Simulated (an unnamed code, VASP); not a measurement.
# YN: VASP beside the unnamed code

File INCAR:

```
SYSTEM = YN
PREC = Accurate
ENCUT = 600
EDIFF = 1E-6
ISMEAR = -1
SIGMA = 0.05
LREAL = .False.
LASPH = .True.
NELM = 120
ALGO = Normal
ISIF = 2
LWAVE = .False.
LCHARG = .False.
GGA = CA
NBANDS = 15
GGA_COMPAT = .False.
```

File KPOINTS:

```
Automatic mesh
0
Gamma
  9 9 9
  0 0 0
```

The input POSCAR:

```
YN
1.0
    0.0000000000      2.4055432573      2.4055432573
    2.4055432573      0.0000000000      2.4055432573
    2.4055432573      2.4055432573      0.0000000000
Y N
1 1
Direct
    0.0000000000      0.0000000000      0.0000000000
    0.5000000000      0.5000000000      0.5000000000
```

Contents of input.yaml:

```yaml
crystal:
  lattice:
    - [0.0, 2.4055432573, 2.4055432573]
    - [2.4055432573, 0.0, 2.4055432573]
    - [2.4055432573, 2.4055432573, 0.0]
  atoms:
    - { symbol: "Y", position: [0.0, 0.0, 0.0] }
    - { symbol: "N", position: [0.5, 0.5, 0.5] }
hamiltonian:
  xc: lda
  pseudopotentials: { kind: paw }
kpoints:
  mp_grid: { grid: [9, 9, 9] }
scf:
  occupations: { method: fermi_dirac, width: 0.05 }
output:
  forces: true
  stress: true
  eigenvalues: true
  write_density: true
  write_potential: true
  elf: true
  volumetric_format: npy
```

Alike in both runs: task single point; functional LDA; k mesh 9 × 9 × 9; occupations fermi-dirac, width 0.05 eV; no spin polarisation.

|  | VASP | unnamed code |
| --- | --- | --- |
| version | VASP 6.6.1 | unnamed code |
| potentials or method | VASP PAW LDA potentials, release 64 (Y_sv, N) | unnamed-code PAW |
| plane-wave cutoff (eV) | 600 | 420 |
| valence electrons in the cell | 16 | 16 |

|  | VASP | unnamed code | unnamed code less VASP |
| --- | --- | --- | --- |
| gap on the k mesh at the Fermi level (eV) | 0.06 | 0.07 | +0.012 |
| least direct gap on the mesh (eV) | 0.42 | 0.44 | +0.015 |
| pressure (GPa) | 1.2 | 1.0 | -0.14 |

LDA's correlation is that of Perdew and Zunger in VASP and of Perdew and Wang (1992) in the unnamed code.

Noted on the unnamed code's run: odd divisions of the mesh miss points on the zone boundary, where band edges often lie, so the gap on the mesh can be too wide.

Run times:

- unnamed code: 0.89 s of wall time on 2 threads of an Intel Xeon Platinum 8259CL (Skylake/Cascade Lake), started by `dft run input.yaml --threads 2 --pin off --max-ram 5632MiB --backend cpu --events-out ev --progress --plain --runs-dir out`.

Each time is that of a single run on a host shared with other jobs, which can slow it. A run may also have computed things that aren't shown. The unnamed code was a development build. These times show the scale of the cost.
